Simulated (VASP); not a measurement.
# GaN (Fm-3m) in VASP: further runs, part 2 of 3

VASP 6.6.1. The steps go on from the part before.

### Step 3. Single point, PBE

Input file INCAR:

```
PREC = Accurate ; ENCUT = 600
EDIFF = 1E-6 ; ISMEAR = 1
SIGMA = 0.2 ; LREAL = False
LASPH = True ; NELM = 120
ALGO = Normal ; ISIF = 2
LWAVE = False ; LCHARG = False
GGA = PE ; NBANDS = 16
GGA_COMPAT = False
```

Input file KPOINTS:

```
regular mesh
0
Gamma
  8 8 8
```

Input file POSCAR:

```
GaN
1.0
    0.0000000000      2.1085152350      2.1085152350
    2.1085152350      0.0000000000      2.1085152350
    2.1085152350      2.1085152350      0.0000000000
Ga N
1 1
Direct
    0.0000000000      0.0000000000      0.0000000000
    0.5000000000      0.5000000000      0.5000000000
```

Potentials or basis: VASP PAW PBE potentials, release 64 (Ga_d, N).

Launch:

```console
$ cat potpaw_PBE.64/Ga_d/POTCAR potpaw_PBE.64/N/POTCAR > POTCAR
$ mpirun -np 1 vasp_std > vasp.out
```

OUTCAR:

```text
PREC = Accurate
   ENCUT = 600
   EDIFF = 1E-6
   ISMEAR = 1
   LREAL = False
   LASPH = True
   NELM = 120
   ISIF = 2
   GGA = PE

 ion  position               nearest neighbor table
   1  0.000  0.000  0.000-   2 2.11   2 2.11   2 2.11   2 2.11   2 2.11   2 2.11
   2  0.500  0.500  0.500-   1 2.11   1 2.11   1 2.11   1 2.11   1 2.11   1 2.11

  LATTYP: Found a face centered cubic cell.
 ALAT       =     4.2170304700

  Lattice vectors:

 A1 = (   0.0000000000,   2.1085152350,   2.1085152350)
 A2 = (   2.1085152350,   0.0000000000,   2.1085152350)
 A3 = (   2.1085152350,   2.1085152350,   0.0000000000)

Analysis of symmetry for initial positions (statically):
=====================================================================
 Subroutine PRICEL returns:
 Original cell was already a primitive cell.

 Routine SETGRP: Setting up the symmetry group for a
 face centered cubic supercell.

 Subroutine GETGRP returns: Found 48 space group operations
 (whereof 48 operations were pure point group operations)
 out of a pool of 48 trial point group operations.

The static configuration has the point symmetry O_h .

Analysis of symmetry for dynamics (positions and initial velocities):
=====================================================================
 Subroutine PRICEL returns:
 Original cell was already a primitive cell.

 Routine SETGRP: Setting up the symmetry group for a
 face centered cubic supercell.

 Subroutine GETGRP returns: Found 48 space group operations
 (whereof 48 operations were pure point group operations)
 out of a pool of 48 trial point group operations.

The dynamic configuration has the point symmetry O_h .

 Subroutine INISYM returns: Found 48 space group operations
 (whereof 48 operations are pure point group operations),
 and found     1 'primitive' translations

----------------------------------------------------------------------------------------

                                     Primitive cell

  volume of cell :      18.7482

  direct lattice vectors                    reciprocal lattice vectors
     0.000000000  2.108515235  2.108515235    -0.237133691  0.237133691  0.237133691
     2.108515235  0.000000000  2.108515235     0.237133691 -0.237133691  0.237133691
     2.108515235  2.108515235  0.000000000     0.237133691  0.237133691 -0.237133691

  length of vectors
     2.981890842  2.981890842  2.981890842     0.410727601  0.410727601  0.410727601

  position of ions in fractional coordinates (direct lattice)
     0.000000000  0.000000000  0.000000000
     0.500000000  0.500000000  0.500000000

  ion indices of the primitive-cell ions
   primitive index   ion index
                 1           1
                 2           2

----------------------------------------------------------------------------------------

 KPOINTS: regular mesh

Automatic generation of k-mesh.
 Grid dimensions read from file:
 generate k-points for:    8    8    8

 Generating k-lattice:

  Cartesian coordinates                     Fractional coordinates (reciprocal lattice)
    -0.029641711  0.029641711  0.029641711     0.125000000  0.000000000  0.000000000
     0.029641711 -0.029641711  0.029641711     0.000000000  0.125000000  0.000000000
     0.029641711  0.029641711 -0.029641711     0.000000000  0.000000000  0.125000000

  Length of vectors
     0.051340950  0.051340950  0.051340950

  Shift w.r.t. Gamma in fractional coordinates (k-lattice)
     0.000000000  0.000000000  0.000000000

 Subroutine IBZKPT returns following result:
 ===========================================

 Found     29 irreducible k-points:

 Following reciprocal coordinates:
            Coordinates               Weight
  0.000000  0.000000  0.000000      1.000000
  0.125000  0.000000  0.000000      8.000000
  0.250000  0.000000  0.000000      8.000000
  0.375000  0.000000  0.000000      8.000000
  0.500000  0.000000  0.000000      4.000000
  0.125000  0.125000  0.000000      6.000000
[... 16 lines left out ...]
  0.500000  0.250000  0.125000     48.000000
 -0.375000  0.250000  0.125000     24.000000
 [... further k-points ...]
   k-points           NKPTS =     29   k-points in BZ     NKDIM =     29   number of bands    NBANDS=     16
   number of dos      NEDOS =    301   number of ions     NIONS =      2
   total plane-waves  NPLWV =  13824
   dimension x,y,z NGX =    24 NGY =   24 NGZ =   24
   dimension x,y,z NGXF=    48 NGYF=   48 NGZF=   48
   ions per type =               1   1
   NGX,Y,Z   is equivalent  to a cutoff of  13.38, 13.38, 13.38 a.u.
   NGXF,Y,Z  is equivalent  to a cutoff of  26.76, 26.76, 26.76 a.u.
 SYSTEM =  unknown system
   PREC   = accura    normal or accurate (medium, high low for compatibility)
   ISTART =      0    job   : 0-new  1-cont  2-samecut
   ICHARG =      2    charge: 1-file 2-atom 10-const
   ISPIN  =      1    spin polarized calculation?
   LNONCOLLINEAR =      F non collinear calculations
   LSORBIT =      F    spin-orbit coupling
   LASPH  =      T    aspherical Exc in radial PAW
   ENCUT  =  600.0 eV  44.10 Ry    6.64 a.u.   5.96  5.96  5.96*2*pi/ulx,y,z
   NELM   =    120;   NELMIN=  2; NELMDL= -5     # of ELM steps
   EDIFF  = 0.1E-05   stopping-criterion for ELM
   LREAL  =      F    real-space projection
   EDIFFG = 0.1E-04   stopping-criterion for IOM
   NSW    =      0    number of steps for IOM
   IBRION =     -1    ionic relax: 0-MD 1-quasi-New 2-CG
   NFREE  =      0    steps in history (QN), initial steepest desc. (CG)
   ISIF   =      2    stress and relaxation
   ISYM   =      2    0-nonsym 1-usesym 2-fastsym
   POTIM  = 0.5000    time-step for ionic-motion
   TEBEG  =    0.0;   TEEND  =   0.0 temperature during run
   PSTRESS=    0.0 pullay stress
   NELECT =      18.0000    total number of electrons
   NUPDOWN=      -1.0000    fix difference up-down
   EMIN   =  10.00;   EMAX   =-10.00  energy-range for DOS
   EFERMI =   0.00;   METHOD = LEGACY
   ISMEAR =     1;   SIGMA  =   0.20  broadening in eV -4-tet -1-fermi 0-gaus
   EFERMI_NEDOS =   21; number of points for ismear=-14 and -15
   IALGO  =     38    algorithm
   IMIX   =      4    mixing-type and parameters
     AMIX     =   0.40;   BMIX     =  1.00
     AMIX_MAG =   1.60;   BMIX_MAG =  1.00
  volume/ion in A,a.u.               =       9.37        63.26
  Fermi-wavevector in a.u.,A,eV,Ry     =   1.615024  3.051952 35.488101  2.608302
  Thomas-Fermi vector in A             =   2.709838
   LORBIT       =      0    0 simple, 1 ext, 2 COOP (PROOUT), +10 PAW based schemes
   GGA     = PE    functional components
   LHFCALC =     F    Hartree Fock is set to
   AEXX    =    0.0000 exact exchange contribution
   IVDW    =     0    specifies the selected vdW correction
   LEPSILON=     F    determine dielectric tensor
   LRPA    =     F    only Hartree local field effects (RPA)
 non-spin polarized calculation
 Methfessel and Paxton  Order N= 1 SIGMA  =   0.20
  energy-cutoff  :      600.00
  volume of cell :       18.75
 maximum number of plane-waves:       638
   NGX = 11   NGY = 11   NGZ = 11

 number of electron      18.0000008 magnetization

 Free energy of the ion-electron system (eV)
  ---------------------------------------------------
  ext. energy  EPLUGINS =         0.00000000
  ---------------------------------------------------
  free energy    TOTEN  =       -11.18476867 eV

  energy without entropy =      -11.18641329  energy(sigma->0) =      -11.18531688

 E-fermi :   8.1032     XC(G=0): -13.1184

 val. band max:        7.9673897617   @ k =  -0.2500   0.1250   0.0000
 cond. band min:       8.6186382911   @ k =   0.5000   0.5000   0.0000
 fundamental gap:      0.6512485294
 Fermi energy:         8.1032328136

 k-point     1 :       0.0000    0.0000    0.0000
  band No.  band energies     occupation
      1      -9.3869      2.00000
      2      -6.0039      2.00000
      3      -6.0039      2.00000
      4      -6.0039      2.00000
      5      -5.9079      2.00000
      6      -5.9079      2.00000
[... 8 lines left out ...]
     15      23.9037      0.00000
     16      23.9037      0.00000

 k-point     2 :       0.1250    0.0000    0.0000
  band No.  band energies     occupation
      1      -9.0819      2.00000
      2      -6.0162      2.00000
      3      -5.9934      2.00000
      4      -5.9934      2.00000
      5      -5.9233      2.00000
      6      -5.9233      2.00000
[... 8 lines left out ...]
     15      24.1907      0.00000
     16      24.1908      0.00000
[... 387 lines left out ...]
      5      -5.8002      2.00000
      6      -5.0087      2.00000
[... 8 lines left out ...]
     15      29.2878      0.00000
     16      30.8080      0.00000

 k-point    24 :      -0.3750    0.2500    0.1250
  band No.  band energies     occupation
      1      -7.1378      2.00000
      2      -6.1223      2.00000
      3      -6.0363      2.00000
      4      -5.9545      2.00000
      5      -5.7685      2.00000
      6      -4.4743      2.00000
[... 8 lines left out ...]
     15      27.0269      0.00000
     16      31.7020      0.00000

 [... further k-points ...]
[... 5 lines left out ...]
  --------------------------------------------------------------------------------------
  -------------------------------------------------------------------------------------
  Total        1.0377325      1.0377325      1.0377325     -0.0000000      0.0000000     -0.0000000
  in kB       88.6820644     88.6820644     88.6820644     -0.0000000      0.0000000     -0.0000000
  external PRESSURE =      88.6820644 kB  Pullay stress =       0.0000000 kB

 VOLUME and BASIS-vectors are now :
 -----------------------------------------------------------------------------
  energy-cutoff  :      600.00
  volume of cell :       18.75
      direct lattice vectors                 reciprocal lattice vectors
     0.000000000  2.108515235  2.108515235    -0.237133691  0.237133691  0.237133691
     2.108515235  0.000000000  2.108515235     0.237133691 -0.237133691  0.237133691
     2.108515235  2.108515235  0.000000000     0.237133691  0.237133691 -0.237133691

 POSITION                                       TOTAL-FORCE (eV/Angst)
 -----------------------------------------------------------------------------------
      0.00000      0.00000      0.00000         0.000000      0.000000      0.000000
      2.10852      2.10852      2.10852         0.000000      0.000000      0.000000
 -----------------------------------------------------------------------------------
    total drift:                                0.000000     -0.000000     -0.000000

  FREE ENERGIE OF THE ION-ELECTRON SYSTEM (eV)
  ---------------------------------------------------
  free  energy   TOTEN  =       -11.1847686732 eV

  energy  without entropy=      -11.1864132903  energy(sigma->0) =      -11.18531688
```

OSZICAR:

```text
N       E                     dE             d eps       ncg     rms          rms(c)
DAV:   1     0.763382375984E+02    0.76338E+02   -0.10242E+04  1088   0.234E+03
DAV:   2    -0.822783774109E+01   -0.84566E+02   -0.77357E+02  1024   0.331E+02
DAV:   3    -0.129708065325E+02   -0.47430E+01   -0.47181E+01  1096   0.680E+01
DAV:   4    -0.130176262479E+02   -0.46820E-01   -0.46811E-01  1160   0.701E+00
DAV:   5    -0.130181771769E+02   -0.55093E-03   -0.55092E-03  1096   0.694E-01    0.736E+00
DAV:   6    -0.112056558492E+02    0.18125E+01   -0.43450E+00  1360   0.405E+01    0.236E+00
DAV:   7    -0.111993702301E+02    0.62856E-02   -0.24430E-01  1072   0.523E+00    0.155E+00
DAV:   8    -0.111866785975E+02    0.12692E-01   -0.32532E-02  1056   0.230E+00    0.515E-01
DAV:   9    -0.111847815624E+02    0.18970E-02   -0.73229E-03  1160   0.205E+00    0.115E-01
DAV:  10    -0.111847768563E+02    0.47061E-05   -0.67568E-04  1096   0.352E-01    0.230E-02
DAV:  11    -0.111847668108E+02    0.10046E-04   -0.64529E-05  1192   0.952E-02    0.116E-02
DAV:  12    -0.111847687130E+02   -0.19021E-05   -0.39374E-06  1176   0.355E-02    0.343E-03
DAV:  13    -0.111847686732E+02    0.39802E-07   -0.27630E-07   632   0.568E-03
   1 F= -.11184769E+02 E0= -.11185317E+02  d E =0.164462E-02
```

stdout:

```text
POSCAR found type information on POSCAR GaN
 POSCAR found :  2 types and       2 ions
 scaLAPACK will be used
 LDA part: xc-table for (Slater+PW92), standard interpolation
 POSCAR, INCAR and KPOINTS ok, starting setup
 FFT: planning ... GRIDC
 FFT: planning ... GRID_SOFT
 FFT: planning ... GRID
 WAVECAR not read
 entering main loop
```

Run time: 5.6 s. Hardware: 1 thread of Intel Xeon Platinum 8488C (Sapphire Rapids), shared host; peak memory 0.14 GiB.

What came out:

| Property | Result |
| --- | --- |
| Free energy | -11.1848 eV |
| Pressure | 8.9 GPa |
| Band gap on the k mesh | 0.65 eV (least direct gap 2.83 eV) |

Caveat: the cell stands under pressure; the structure was generated, so it needn't be the stable form of GaN. A k mesh can miss the band edges.

### Step 4. Single point, PBE

Input file INCAR:

```
SYSTEM = GaN
PREC = Accurate
ENCUT = 600
EDIFF = 1E-6
ISMEAR = 0
SIGMA = 0.2
LREAL = .FALSE.
LASPH = .TRUE.
NELM = 120
ALGO = Normal
ISIF = 2
LWAVE = .FALSE.
LCHARG = .FALSE.
GGA = PE
NBANDS = 16
GGA_COMPAT = .FALSE.
```

Input file KPOINTS:

```
Automatic mesh
0
G
  8 8 8
  0 0 0
```

POSCAR is that of step 3.

Potentials or basis: VASP PAW PBE potentials, release 64 (Ga_d, N).

Launch:

```console
$ cat potpaw_PBE.64/Ga_d/POTCAR potpaw_PBE.64/N/POTCAR > POTCAR
$ mpirun -np 1 vasp_std > vasp.out
```

OUTCAR:

```text
SYSTEM = GaN
   PREC = Accurate
   ENCUT = 600
   EDIFF = 1E-6
   ISMEAR = 0
   LREAL = .FALSE.
   LASPH = .TRUE.
   NELM = 120
   ISIF = 2
   GGA = PE

 ion  position               nearest neighbor table
   1  0.000  0.000  0.000-   2 2.11   2 2.11   2 2.11   2 2.11   2 2.11   2 2.11
   2  0.500  0.500  0.500-   1 2.11   1 2.11   1 2.11   1 2.11   1 2.11   1 2.11

  LATTYP: Found a face centered cubic cell.
 ALAT       =     4.2170304700

  Lattice vectors:

 A1 = (   0.0000000000,   2.1085152350,   2.1085152350)
 A2 = (   2.1085152350,   0.0000000000,   2.1085152350)
 A3 = (   2.1085152350,   2.1085152350,   0.0000000000)

Analysis of symmetry for initial positions (statically):
=====================================================================
 Subroutine PRICEL returns:
 Original cell was already a primitive cell.

 Routine SETGRP: Setting up the symmetry group for a
 face centered cubic supercell.

 Subroutine GETGRP returns: Found 48 space group operations
 (whereof 48 operations were pure point group operations)
 out of a pool of 48 trial point group operations.

The static configuration has the point symmetry O_h .

Analysis of symmetry for dynamics (positions and initial velocities):
=====================================================================
 Subroutine PRICEL returns:
 Original cell was already a primitive cell.

 Routine SETGRP: Setting up the symmetry group for a
 face centered cubic supercell.

 Subroutine GETGRP returns: Found 48 space group operations
 (whereof 48 operations were pure point group operations)
 out of a pool of 48 trial point group operations.

The dynamic configuration has the point symmetry O_h .

 Subroutine INISYM returns: Found 48 space group operations
 (whereof 48 operations are pure point group operations),
 and found     1 'primitive' translations

[... 107 lines left out ...]
   EMIN   =  10.00;   EMAX   =-10.00  energy-range for DOS
   EFERMI =   0.00;   METHOD = LEGACY
   ISMEAR =     0;   SIGMA  =   0.20  broadening in eV -4-tet -1-fermi 0-gaus
   EFERMI_NEDOS =   21; number of points for ismear=-14 and -15
   IALGO  =     38    algorithm
   IMIX   =      4    mixing-type and parameters
     AMIX     =   0.40;   BMIX     =  1.00
     AMIX_MAG =   1.60;   BMIX_MAG =  1.00
  volume/ion in A,a.u.               =       9.37        63.26
  Fermi-wavevector in a.u.,A,eV,Ry     =   1.615024  3.051952 35.488101  2.608302
  Thomas-Fermi vector in A             =   2.709838
   LORBIT       =      0    0 simple, 1 ext, 2 COOP (PROOUT), +10 PAW based schemes
   GGA     = PE    functional components
   LHFCALC =     F    Hartree Fock is set to
   AEXX    =    0.0000 exact exchange contribution
   IVDW    =     0    specifies the selected vdW correction
   LEPSILON=     F    determine dielectric tensor
   LRPA    =     F    only Hartree local field effects (RPA)
 non-spin polarized calculation
 Gauss-broadening in eV      SIGMA  =   0.20
  energy-cutoff  :      600.00
  volume of cell :       18.75
 maximum number of plane-waves:       638
   NGX = 11   NGY = 11   NGZ = 11

 number of electron      18.0000008 magnetization

 Free energy of the ion-electron system (eV)
  ---------------------------------------------------
  ext. energy  EPLUGINS =         0.00000000
  ---------------------------------------------------
  free energy    TOTEN  =       -11.18566826 eV

  energy without entropy =      -11.18541376  energy(sigma->0) =      -11.18554101

 E-fermi :   8.3501     XC(G=0): -13.1184

 val. band max:        7.9670373975   @ k =  -0.2500   0.1250   0.0000
 cond. band min:       8.6187223000   @ k =   0.5000   0.5000   0.0000
 fundamental gap:      0.6516849025
 Fermi energy:         8.3501000609

 k-point     1 :       0.0000    0.0000    0.0000
  band No.  band energies     occupation
      1      -9.3871      2.00000
      2      -6.0035      2.00000
      3      -6.0035      2.00000
      4      -6.0035      2.00000
      5      -5.9074      2.00000
      6      -5.9074      2.00000
[... 433 lines left out ...]
      3      -6.0359      2.00000
      4      -5.9541      2.00000
      5      -5.7680      2.00000
      6      -4.4743      2.00000
[... 8 lines left out ...]
     15      27.0269      0.00000
     16      31.7020      0.00000

 [... further k-points ...]
[... 5 lines left out ...]
  --------------------------------------------------------------------------------------
  -------------------------------------------------------------------------------------
  Total        1.0408242      1.0408242      1.0408242     -0.0000000      0.0000000     -0.0000000
  in kB       88.9462686     88.9462686     88.9462686     -0.0000000      0.0000000     -0.0000000
  external PRESSURE =      88.9462686 kB  Pullay stress =       0.0000000 kB

 VOLUME and BASIS-vectors are now :
 -----------------------------------------------------------------------------
  energy-cutoff  :      600.00
  volume of cell :       18.75
      direct lattice vectors                 reciprocal lattice vectors
     0.000000000  2.108515235  2.108515235    -0.237133691  0.237133691  0.237133691
     2.108515235  0.000000000  2.108515235     0.237133691 -0.237133691  0.237133691
     2.108515235  2.108515235  0.000000000     0.237133691  0.237133691 -0.237133691

 POSITION                                       TOTAL-FORCE (eV/Angst)
 -----------------------------------------------------------------------------------
      0.00000      0.00000      0.00000         0.000000     -0.000000      0.000000
      2.10852      2.10852      2.10852        -0.000000      0.000000     -0.000000
 -----------------------------------------------------------------------------------
    total drift:                                0.000000     -0.000000     -0.000000

  FREE ENERGIE OF THE ION-ELECTRON SYSTEM (eV)
  ---------------------------------------------------
  free  energy   TOTEN  =       -11.1856682623 eV

  energy  without entropy=      -11.1854137592  energy(sigma->0) =      -11.18554101
```

OSZICAR:

```text
N       E                     dE             d eps       ncg     rms          rms(c)
DAV:   1     0.763297166217E+02    0.76330E+02   -0.10242E+04  1088   0.234E+03
DAV:   2    -0.822810951974E+01   -0.84558E+02   -0.77424E+02  1024   0.331E+02
DAV:   3    -0.129721026502E+02   -0.47440E+01   -0.47181E+01  1096   0.680E+01
DAV:   4    -0.130189241309E+02   -0.46821E-01   -0.46812E-01  1160   0.701E+00
DAV:   5    -0.130194749016E+02   -0.55077E-03   -0.55077E-03  1096   0.694E-01    0.736E+00
DAV:   6    -0.112065400956E+02    0.18129E+01   -0.43466E+00  1360   0.405E+01    0.236E+00
DAV:   7    -0.112002599690E+02    0.62801E-02   -0.24431E-01  1072   0.524E+00    0.155E+00
DAV:   8    -0.111875832053E+02    0.12677E-01   -0.32625E-02  1056   0.231E+00    0.516E-01
DAV:   9    -0.111856828301E+02    0.19004E-02   -0.73546E-03  1160   0.206E+00    0.115E-01
DAV:  10    -0.111856772005E+02    0.56296E-05   -0.68853E-04  1112   0.359E-01    0.237E-02
DAV:  11    -0.111856664218E+02    0.10779E-04   -0.69097E-05  1208   0.101E-01    0.120E-02
DAV:  12    -0.111856682972E+02   -0.18754E-05   -0.43393E-06  1152   0.376E-02    0.350E-03
DAV:  13    -0.111856682623E+02    0.34878E-07   -0.31225E-07   632   0.595E-03
   1 F= -.11185668E+02 E0= -.11185541E+02  d E =-.254503E-03
```

stdout:

```text
POSCAR found type information on POSCAR GaN
 POSCAR found :  2 types and       2 ions
 scaLAPACK will be used
 LDA part: xc-table for (Slater+PW92), standard interpolation
 POSCAR, INCAR and KPOINTS ok, starting setup
 FFT: planning ... GRIDC
 FFT: planning ... GRID_SOFT
 FFT: planning ... GRID
 WAVECAR not read
 entering main loop
```

Run time: 5.5 s. Hardware: 1 thread of Intel Xeon Platinum 8488C (Sapphire Rapids), shared host; peak memory 0.14 GiB.

Results:

| Property | Result |
| --- | --- |
| Free energy | -11.1857 eV |
| Pressure | 8.9 GPa |
| Band gap on the k mesh | 0.65 eV (least direct gap 2.83 eV) |

Caveat: the cell stands under pressure; the structure was generated, so it needn't be the stable form of GaN.

(Part 2 of 3 ends here.)
